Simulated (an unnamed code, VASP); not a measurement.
MgZn3O4 in VASP and in the unnamed code

```
Mg Zn O
1.0
     3.27372    0.00000    0.00000
     0.00000    3.27372    0.00000
     0.00000    0.00000    9.16625
Mg Zn O
1 3 4
Direct
  0.50000 0.50000 0.00000
  0.00000 0.00000 0.75113
  0.00000 0.00000 0.24887
  0.50000 0.50000 0.50000
  0.50000 0.00000 0.87742
  0.00000 0.50000 0.12258
  0.50000 0.00000 0.37457
  0.00000 0.50000 0.62543
```

Alike in both runs: task single point; functional r2SCAN; k mesh 8 × 8 × 4; occupations gaussian, width 0.02 eV; no spin polarisation.

|  | VASP | unnamed code |
| --- | --- | --- |
| version | VASP 6.6.1 | unnamed code |
| potentials or method | VASP PAW PBE potentials, release 64 (Mg, Zn, O) | scalar-relativistic, plane waves, PAW |
| plane-wave cutoff (eV) | 520 | 500 |
| valence electrons in the cell | 62 | 70 |

The unnamed code gave:

- gap on the k mesh at the Fermi level (eV): 1.63
- least direct gap on the mesh (eV): 1.63
- pressure (GPa): -5.3
- traceless stress, the component that is largest in VASP (GPa): 0.07
- rms of the force components (eV/Å): 0.030

**Question.** Estimate VASP's values.

**Answer.** gap on the k mesh at the Fermi level (eV): 1.62; least direct gap on the mesh (eV): 1.62; pressure (GPa): -4.8; traceless stress, the component that is largest in VASP (GPa): -0.02; rms of the force components (eV/Å): 0.015.

VASP's potentials were made for PBE, not for r2SCAN. Atom by atom the forces differ by 0.024 eV/Å (rms over components). VASP's potentials hold 62 valence electrons a cell and the unnamed code's 70, so a difference there can come from the potentials and not from the codes.

Cost of the runs:

- unnamed code: 152 s of wall time on 1 thread of an Intel Xeon 6975P-C (Granite Rapids), started by `dft run input.yaml --threads 1 --pin off --max-ram 2560MiB --backend cpu --events-out ev --progress --plain --runs-dir out`.

Each time is that of a single run on a host shared with other jobs, which can slow it. A time includes anything else that the run computed. The unnamed code was a development build.
